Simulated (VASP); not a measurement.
Here is a VASP 6.6.1 calculation.

The input INCAR:

```
PREC = Accurate
ENCUT = 600
EDIFF = 1E-6
ISMEAR = -1
SIGMA = 0.136
LREAL = False
LASPH = True
NELM = 120
ALGO = Normal
ISIF = 2
LWAVE = False
LCHARG = False
GGA = PE
NBANDS = 28
GGA_COMPAT = False
```

Contents of KPOINTS:

```
Automatic mesh
0
Gamma
  2 2 2
```

File POSCAR:

```
SrVO3
1.0
    3.8450000000      0.0000000000      0.0000000000
    0.0000000000      3.8450000000      0.0000000000
    0.0000000000      0.0000000000      3.8450000000
Sr V O
1 1 3
Direct
    0.0000000000      0.0000000000      0.0000000000
    0.5000000000      0.5000000000      0.5000000000
    0.5000000000      0.5000000000      0.0000000000
    0.5000000000      0.0000000000      0.5000000000
    0.0000000000      0.5000000000      0.5000000000
```

Potentials or basis: VASP PAW PBE potentials, release 64 (Sr_sv, V_sv, O).

Launch:

```console
$ cat potpaw_PBE.64/Sr_sv/POTCAR potpaw_PBE.64/V_sv/POTCAR potpaw_PBE.64/O/POTCAR > POTCAR
$ mpirun -np 1 vasp_std > vasp.out
```

Task: Predict the pressure.

Result: 3.1 GPa.

Caveat: the k points lie up to 0.82 Å⁻¹ apart; an odd number of electrons without spin polarisation forces a metal; a magnetic or distorted state may lie lower; the run has no spin polarisation.

The PBE single point behind this (5 atoms in its input) took 5.4 s of wall time on one MPI rank of Intel Xeon 6975P-C (Granite Rapids). The host was shared with other jobs, which can slow a run.
